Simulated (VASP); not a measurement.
# BH11C20: single point with PBE

BH11C20, a slab with vacuum:

```
H C B
1.0
     5.04874    0.00000    0.00000
     0.00000    5.04874    0.00000
     0.00000    0.00000   15.16470
H C B
11 20 1
Direct
  0.42779 0.00000 0.06594
  0.07221 0.00000 0.06594
  0.92779 0.00000 0.06594
  0.57221 0.00000 0.06594
  0.42779 0.50000 0.06594
  0.07221 0.50000 0.06594
  0.92779 0.50000 0.06594
  0.57221 0.50000 0.06594
  0.74950 0.50445 0.40742
  0.95629 0.97059 0.48053
  0.54501 0.96406 0.48050
  0.25000 0.00000 0.10780
  0.75000 0.00000 0.10780
  0.25000 0.50000 0.10780
  0.75000 0.50000 0.10780
  0.25000 0.25000 0.16665
  0.75000 0.25000 0.16665
  0.25000 0.75000 0.16665
  0.75000 0.75000 0.16665
  0.99564 0.25013 0.22068
  0.50436 0.25012 0.22068
  0.00004 0.75025 0.23122
  0.49997 0.75020 0.23121
  0.99767 0.01691 0.28672
  0.50231 0.01688 0.28672
  0.99810 0.48266 0.28670
  0.50195 0.48262 0.28667
  0.25001 0.11314 0.33010
  0.74988 0.08243 0.34304
  0.25003 0.38861 0.33153
  0.75004 0.41511 0.34115
  0.75029 0.99629 0.44178
```

```
Program             : VASP 6.6.1
Task                : single point
Functional          : PBE
Potentials or basis : VASP PAW PBE potentials, release 64 (H, C, B)
Cutoff              : 520 eV
k mesh              : 3 × 3 × 1
Occupations         : gaussian, width 0.02 eV
Spin                : no spin polarisation
```

The largest force is 8.862 eV/Å and the band gap on the k mesh is 1.02 eV.

Forces on the atoms (eV/Å):
```
H   -8.845 -0.045  0.062
H    8.845 -0.045  0.062
H   -8.861 -0.064  0.050
H    8.861 -0.064  0.050
H   -8.846  0.048  0.057
H    8.846  0.048  0.057
H   -8.856  0.061  0.051
H    8.856  0.061  0.051
H    0.010  0.000  0.011
H   -0.001 -0.004  0.007
H    0.009  0.003 -0.006
C    0.000 -0.113  1.039
C    0.001 -0.180  0.921
C   -0.002  0.125  1.023
C    0.001  0.183  0.934
C    0.001  0.044 -2.650
C    0.000 -0.045 -3.654
C    0.001 -0.015  0.913
C    0.000  0.005  0.913
C    0.008  0.007 -0.002
C   -0.011  0.002 -0.008
C    0.002 -0.010  0.010
C   -0.003 -0.003  0.010
C   -0.003 -0.028  0.006
C    0.005 -0.031 -0.004
C    0.007  0.030 -0.012
C   -0.007  0.029 -0.009
C   -0.003 -0.043  0.029
C    0.008  0.010  0.023
C    0.002  0.047  0.034
C   -0.017 -0.017  0.028
B   -0.008  0.005  0.005
```

Levels at points of the mesh, in eV from the valence-band top:
```
           k point  band 44  band 45  band 46  band 47  band 48  band 49  band 50  band 51
(0.00, 0.00, 0.00)    -2.46    -1.25    -0.54    -0.06     1.26     1.64     2.24     3.55
```

It took 2.9 min on 1 thread of Intel(R) Xeon(R) 6975P-C (Granite Rapids) (shared host), peak memory 0.48 GiB.

Caveat: there is no dipole correction, which matters where the two faces differ.
